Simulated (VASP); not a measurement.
## Mg16O15 (a cell with a defect) (vacancy hop of O): single point with PBE

Mg16O15 (a cell with a defect) (vacancy hop of O):

```
CELL_PARAMETERS angstrom
-4.25438 4.25438 4.25438
4.25438 -4.25438 4.25438
4.25438 4.25438 -4.25438
ATOMIC_POSITIONS crystal
Mg 0.99927 0.00062 0.00065
Mg 0.99927 0.25049 0.75061
Mg 0.99924 0.50054 0.50053
Mg 0.99928 0.75049 0.25062
Mg 0.24917 0.00054 0.75057
Mg 0.22951 0.23088 0.50058
Mg 0.22961 0.50057 0.23099
Mg 0.24930 0.75060 0.00071
Mg 0.49921 0.00048 0.50054
Mg 0.49934 0.23095 0.23095
Mg 0.49926 0.50058 0.00069
Mg 0.49907 0.77017 0.77021
Mg 0.74920 0.00055 0.25059
Mg 0.74931 0.25059 0.00068
Mg 0.76893 0.50047 0.77022
Mg 0.76883 0.77009 0.50041
O 0.99917 0.00046 0.50051
O 0.00764 0.25473 0.25480
O 0.99931 0.50056 0.00065
O 0.99078 0.74628 0.74638
O 0.25350 0.00910 0.25487
O 0.25345 0.25475 0.00902
O 0.25347 0.50054 0.74637
O 0.25343 0.74639 0.50063
O 0.49923 0.00057 0.00058
O 0.49925 0.25479 0.74634
O 0.49925 0.74637 0.25475
O 0.74497 0.99204 0.74634
O 0.74505 0.25476 0.50062
O 0.74504 0.50052 0.25477
O 0.74501 0.74629 0.99211
```

```yaml
Program: VASP 6.6.1
Task: single point
Functional: PBE
Potentials_or_basis: VASP PAW PBE potentials, release 64 (Mg, O)
Cutoff: 520 eV
k_mesh: 1 × 1 × 1
Occupations: fermi-dirac, width 0.01 eV
Spin: no spin polarisation
Dipole_correction: no
Charge: 2
Further_INCAR_settings: LREAL = Auto; ALGO = Normal; EDIFF = 1e-06; NBANDS = 82; NELECT = 120.0
```

```
Largest force : 0.039 eV/Å
```

Forces in eV/Å, atoms in the order of the input:
```
Mg  -0.008 -0.002 -0.008
Mg   0.001 -0.004  0.000
Mg   0.005  0.007 -0.005
Mg   0.001 -0.009  0.006
Mg  -0.001  0.004  0.002
Mg  -0.001  0.006 -0.035
Mg  -0.002 -0.039 -0.001
Mg  -0.004 -0.008  0.001
Mg   0.009  0.003  0.004
Mg  -0.036  0.000 -0.008
Mg  -0.012 -0.007  0.008
Mg   0.032  0.010  0.006
Mg  -0.005  0.002  0.003
Mg  -0.008 -0.008 -0.001
Mg   0.007  0.035  0.000
Mg   0.011  0.009  0.035
O    0.001  0.003  0.003
O    0.003 -0.002  0.004
O   -0.001  0.000 -0.001
O   -0.001 -0.002  0.004
O   -0.004  0.001 -0.002
O    0.005  0.000  0.002
O    0.002 -0.003 -0.002
O   -0.006  0.000 -0.002
O    0.001  0.002  0.000
O    0.001  0.002 -0.006
O    0.001  0.002 -0.008
O    0.001 -0.002  0.001
O   -0.002 -0.003  0.003
O    0.004  0.002 -0.003
O    0.006  0.000 -0.002
```

Levels at points of the mesh, in eV from the Fermi level:
| k point | band 57 | band 58 | band 59 | band 60 | band 61 | band 62 | band 63 | band 64 |
| --- | --- | --- | --- | --- | --- | --- | --- | --- |
| (0.00, 0.00, 0.00) | -0.63 | -0.30 | -0.30 | -0.30 | 1.95 | 5.46 | 6.95 | 6.95 |

Wall time 77 s on 1 thread of Intel(R) Xeon(R) Platinum 8488C (Sapphire Rapids), with other jobs on the host, peak memory 0.38 GiB.

Caveat: the k points lie up to 1.04 Å⁻¹ apart; the cell carries a net charge on a neutralising background, which shifts energy and pressure; the cell is charged against a uniform background, so pressure and absolute levels hang on convention.
